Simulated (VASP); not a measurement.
# BeAl3: single point with PBE

BeAl3:

```
Be Al
1.0
     2.80564    0.00000    0.00000
     0.00000    8.40575    0.00000
     0.00000    0.00000    5.04730
Be Al
2 6
Cartesian
  0.0000 4.2029 3.5210
  1.4028 4.2029 0.2497
  1.4028 2.5857 2.2680
  0.0000 2.1870 4.8697
  1.4028 0.0000 3.9586
  0.0000 0.0000 1.5766
  1.4028 5.8201 2.2680
  0.0000 6.2188 4.8697
```

```json
{
  "Program": "VASP 6.6.1",
  "Task": "single point",
  "Functional": "PBE",
  "Potentials or basis": "VASP PAW PBE potentials, release 64 (Be, Al)",
  "Cutoff": "520 eV",
  "k mesh": "6 × 2 × 4",
  "Occupations": "gaussian, width 0.1 eV",
  "Spin": "no spin polarisation"
}
```

The pressure is 0.0 GPa. The largest force is 0.016 eV/Å. The band gap on the k mesh is zero (bands 11 and 12 overlap by 4.44 eV).

Forces on the atoms (eV/Å):
```
Be   0.000  0.000  0.008
Be   0.000  0.000  0.005
Al   0.000 -0.015  0.002
Al   0.000  0.014 -0.002
Al   0.000  0.000 -0.002
Al   0.000  0.000 -0.012
Al   0.000  0.015  0.002
Al   0.000 -0.014 -0.002
```

Stress tensor (GPa, compression positive):
```
-0.12  0.00  0.00
 0.00  0.06  0.00
 0.00  0.00 -0.05
```

Levels at points of the mesh, in eV from the Fermi level:
| k point | band 8 | band 9 | band 10 | band 11 | band 12 | band 13 | band 14 | band 15 |
| --- | --- | --- | --- | --- | --- | --- | --- | --- |
| (0.00, 0.00, 0.00) | -3.39 | -3.13 | -2.79 | -2.12 | 1.99 | 2.32 | 2.74 | 3.16 |
| (0.50, 0.00, 0.00) | -1.21 | -0.91 | -0.67 | -0.01 | 0.38 | 0.51 | 0.90 | 1.14 |
| (0.00, 0.50, 0.00) | -4.52 | -1.56 | -1.13 | -0.74 | 0.01 | 1.18 | 2.16 | 5.00 |
| (0.50, 0.50, 0.00) | -2.05 | -0.92 | -0.79 | -0.49 | -0.18 | -0.04 | 0.03 | 0.18 |
| (0.00, 0.00, 0.50) | -1.53 | -1.15 | -1.03 | 0.90 | 2.14 | 2.77 | 3.41 | 3.57 |
| (0.50, 0.00, 0.50) | -3.28 | -2.86 | -2.39 | -2.36 | -2.29 | 1.65 | 1.88 | 2.86 |
| (0.00, 0.50, 0.50) | -4.28 | 0.46 | 1.60 | 1.90 | 2.44 | 2.61 | 3.17 | 3.55 |
| (0.50, 0.50, 0.50) | -4.12 | -1.58 | -1.21 | -0.89 | -0.88 | -0.23 | 0.08 | 0.31 |

Run time: 49 s on 1 thread of Oxide Virtual Turin-like Processor (shared host), peak memory 0.21 GiB.

Caveat: the k points lie up to 0.37 Å⁻¹ apart, too coarse for converged energies and pressures of a metal.
